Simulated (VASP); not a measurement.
# Si (Fd-3m) in VASP: elastic constants with r2SCAN

Aim: the elastic constants of Si with r2SCAN.

Everything below comes from runs of VASP 6.6.1. Logs are shortened: lines on timing, memory, paths and dates and some standing lists are left out, and cuts for length are marked.

## (1) The cell of the first run

Symmetry: Fd-3m, No. 227, cubic system. Conventional cell: a = 5.444 Å, b = 5.444 Å, c = 5.444 Å, α = 90.00°, β = 90.00°, γ = 90.00°. Si (site symmetry -43m) has 4 Si at 2.36 Å within 3.1 Å.

## (2) Elastic constants, r2SCAN

File INCAR:

```
SYSTEM = Si
  PREC = Accurate
  ENCUT = 600
  EDIFF = 1E-8
  ISMEAR = 0
  SIGMA = 0.01
  LREAL = .False.
  LASPH = .True.
  NELM = 60
  ALGO = Normal
  ISIF = 3
  LWAVE = .False.
  LCHARG = .False.
  METAGGA = R2SCAN
  LMIXTAU = .True.
  IBRION = 6
  NFREE = 2
  POTIM = 0.015
  NSW = 1
```

File KPOINTS:

```
Automatic mesh
0
Gamma
  8 8 8
  0 0 0
```

File POSCAR:

```
Si
1.0
    0.0000000000      2.7220875855      2.7220875855
    2.7220875855      0.0000000000      2.7220875855
    2.7220875855      2.7220875855      0.0000000000
Si
2
Direct
    0.2500000000      0.2500000000      0.2500000000
    0.0000000000      0.0000000000      0.0000000000
```

Potentials or basis: VASP PAW PBE potentials, release 64 (Si).

Launch:

```console
$ cat potpaw_PBE.64/Si/POTCAR > POTCAR
$ mpirun -np 1 vasp_std > vasp.out
```

OUTCAR:

```text
SYSTEM = Si
   PREC = Accurate
   ENCUT = 600
   EDIFF = 1E-8
   ISMEAR = 0
   LREAL = .False.
   LASPH = .True.
   NELM = 60
   ISIF = 3
   METAGGA = R2SCAN
   IBRION = 6
   NFREE = 2
   POTIM = 0.015
   NSW = 1

 ion  position               nearest neighbor table
   1  0.250  0.250  0.250-   2 2.36   2 2.36   2 2.36   2 2.36
   2  0.000  0.000  0.000-   1 2.36   1 2.36   1 2.36   1 2.36

  LATTYP: Found a face centered cubic cell.
 ALAT       =     5.4441751710

  Lattice vectors:

 A1 = (   0.0000000000,   2.7220875855,   2.7220875855)
 A2 = (   2.7220875855,   0.0000000000,   2.7220875855)
 A3 = (   2.7220875855,   2.7220875855,   0.0000000000)

Analysis of symmetry for initial positions (statically):
=====================================================================
 Subroutine PRICEL returns:
 Original cell was already a primitive cell.

 Routine SETGRP: Setting up the symmetry group for a
 face centered cubic supercell.

 Subroutine GETGRP returns: Found 48 space group operations
 (whereof 24 operations were pure point group operations)
 out of a pool of 48 trial point group operations.

The static configuration has the point symmetry T_d .
 The point group associated with its full space group is O_h .

Analysis of symmetry for dynamics (positions and initial velocities):
=====================================================================
 Subroutine PRICEL returns:
 Original cell was already a primitive cell.

 Routine SETGRP: Setting up the symmetry group for a
 face centered cubic supercell.

 Subroutine GETGRP returns: Found 48 space group operations
 (whereof 24 operations were pure point group operations)
 out of a pool of 48 trial point group operations.

The dynamic configuration has the point symmetry T_d .
 The point group associated with its full space group is O_h .

[... 615 lines left out ...]
  Direction    XX          YY          ZZ          XY          YZ          ZX
  --------------------------------------------------------------------------------------
  -------------------------------------------------------------------------------------
  Total       -0.0575624     -0.0538805     -0.0538805      0.0000000      0.1405598      0.0000000
  in kB       -2.2861950     -2.1399603     -2.1399603      0.0000000      5.5825856      0.0000000
  external PRESSURE =      -2.1887052 kB  Pullay stress =       0.0000000 kB
[... 17 lines left out ...]
  FREE ENERGIE OF THE ION-ELECTRON SYSTEM (eV)
  ---------------------------------------------------
  free  energy   TOTEN  =       -17.5452690672 eV

  energy  without entropy=      -17.5452690672  energy(sigma->0) =      -17.54526907

 INTERNAL STRAIN TENSORS FROM STRAINED CELLS
 ============================================

 INTERNAL STRAIN TENSOR FOR ION    1 for displacements in x,y,z  (eV/Angst):
          X           Y           Z          XY          YZ          ZX
  --------------------------------------------------------------------------------
  x     0.00000     0.00000     0.00000    -0.00000    -9.37173    -0.00000
  y    -0.00000     0.00000     0.00000    -0.00000     0.00000    -9.36993
  z    -0.00000     0.00000     0.00000    -9.37164    -0.00000    -0.00000

 INTERNAL STRAIN TENSORS FROM DISPLACED ATOMS
 ============================================

 INTERNAL STRAIN TENSOR FOR ION    1 for displacements in x,y,z  (eV/Angst):
          X           Y           Z          XY          YZ          ZX
  --------------------------------------------------------------------------------
  x     0.00000     0.00000     0.00000     0.00000    -9.37019     0.00000
  y     0.00000     0.00000     0.00000     0.00000     0.00000    -9.37019
  z     0.00000     0.00000     0.00000    -9.37019     0.00000     0.00000

 INTERNAL STRAIN TENSOR FOR ION    2 for displacements in x,y,z  (eV/Angst):
          X           Y           Z          XY          YZ          ZX
  --------------------------------------------------------------------------------
  x     0.00000     0.00000     0.00000     0.00000     9.37019     0.00000
  y     0.00000     0.00000     0.00000     0.00000     0.00000     9.37019
  z     0.00000     0.00000     0.00000     9.37019     0.00000     0.00000

 Eigenvectors and eigenvalues of the dynamical matrix
 ----------------------------------------------------

   1 f  =   15.516279 THz    97.491657 2PiTHz  517.567360 cm-1    64.170145 meV
             X         Y         Z           dx          dy          dz
      1.361044  1.361044  1.361044    -0.707107    0.000000    0.000000
      0.000000  0.000000  0.000000     0.707107    0.000000    0.000000
[... 11 lines left out ...]
   4 f  =    0.000000 THz     0.000001 2PiTHz    0.000004 cm-1     0.000001 meV
             X         Y         Z           dx          dy          dz
      1.361044  1.361044  1.361044    -0.366170   -0.085271   -0.598873
      0.000000  0.000000  0.000000    -0.366170   -0.085271   -0.598873

   5 f/i=    0.000000 THz     0.000000 2PiTHz    0.000001 cm-1     0.000000 meV
             X         Y         Z           dx          dy          dz
      1.361044  1.361044  1.361044     0.282478   -0.643134   -0.081143
      0.000000  0.000000  0.000000     0.282478   -0.643134   -0.081143

   6 f/i=    0.000000 THz     0.000001 2PiTHz    0.000006 cm-1     0.000001 meV
             X         Y         Z           dx          dy          dz
      1.361044  1.361044  1.361044     0.534907    0.281260   -0.367106
      0.000000  0.000000  0.000000     0.534907    0.281260   -0.367106

--------------------------------------------------------------------------------------------------------

 ELASTIC MODULI CONTR FROM IONIC RELAXATION (kBar)
 Direction    XX          YY          ZZ          XY          YZ          ZX
 --------------------------------------------------------------------------------
 XX           0.0000      0.0000      0.0000      0.0000      0.0000      0.0000
 YY           0.0000      0.0000      0.0000      0.0000      0.0000      0.0000
 ZZ           0.0000      0.0000      0.0000      0.0000      0.0000      0.0000
 XY           0.0000      0.0000      0.0000   -252.0884      0.0000      0.0000
 YZ           0.0000      0.0000      0.0000      0.0000   -252.0884      0.0000
 ZX           0.0000      0.0000      0.0000      0.0000      0.0000   -252.0884
 --------------------------------------------------------------------------------

 TOTAL ELASTIC MODULI (kBar)
 Direction    XX          YY          ZZ          XY          YZ          ZX
 --------------------------------------------------------------------------------
 XX        1681.2317    612.0240    612.0240      0.0000     -0.0000      0.0000
 YY         612.0240   1681.2317    612.0240      0.0000      0.0000      0.0000
 ZZ         612.0240    612.0240   1681.2317     -0.0000     -0.0000      0.0000
 XY           0.0000      0.0000     -0.0000    824.0944      0.0000      0.0000
 YZ          -0.0000      0.0000     -0.0000      0.0000    824.0944      0.0000
 ZX           0.0000      0.0000      0.0000      0.0000      0.0000    824.0944
 --------------------------------------------------------------------------------
```

OSZICAR:

```text
N       E                     dE             d eps       ncg     rms          rms(c)
DAV:   1     0.165733507633E+01    0.16573E+01   -0.37010E+03   464   0.903E+02
DAV:   2    -0.184061747724E+02   -0.20064E+02   -0.19115E+02   696   0.888E+01
DAV:   3    -0.187123717586E+02   -0.30620E+00   -0.30620E+00   560   0.133E+01
[... 239 lines left out ...]
DAV:   6    -0.175452686679E+02   -0.19402E-04   -0.19044E-05  1776   0.433E-02    0.786E-04
DAV:   7    -0.175452690075E+02   -0.33951E-06   -0.19717E-06  1776   0.135E-02    0.456E-04
DAV:   8    -0.175452690275E+02   -0.20051E-07   -0.47280E-07  1944   0.720E-03    0.972E-05
DAV:   9    -0.175452690772E+02   -0.49660E-07   -0.55853E-08  1840   0.328E-03    0.878E-05
DAV:  10    -0.175452690618E+02    0.15383E-07   -0.74236E-09  1440   0.120E-03    0.426E-05
DAV:  11    -0.175452690672E+02   -0.54472E-08   -0.12440E-09  1064   0.391E-04
  15 F= -.17545269E+02 E0= -.17545269E+02  d E =-.339786E-13
```

Run time: 18 min. Hardware: 1 thread of Intel Xeon 8259CL, shared host; peak memory 0.25 GiB.

What came out:

```yaml
Elastic_constants_C11_C12_C44: 168, 61, 82 GPa
Voigt_bulk_modulus: 97 GPa
Highest_phonon_frequency_at_Γ: 518 cm⁻¹
```

Phonon frequencies in cm⁻¹ (negative: imaginary):
| q point | frequencies |
| --- | --- |
| (0.000, 0.000, 0.000) | 0 0 0 518 518 518 |

Elastic tensor in Voigt notation (GPa, in the Cartesian axes of the cell as first typed):
```
168  61  61   0   0   0
 61 168  61   0   0   0
 61  61 168   0   0   0
  0   0   0  82   0   0
  0   0   0   0  82   0
  0   0   0   0   0  82
```

Clamped-ion elastic tensor (GPa):
```
168  61  61   0   0   0
 61 168  61   0   0   0
 61  61 168   0   0   0
  0   0   0 108   0   0
  0   0   0   0 108   0
  0   0   0   0   0 108
```

Caveat: the PAW data sets were made with another functional, which shifts forces and pressure a little.
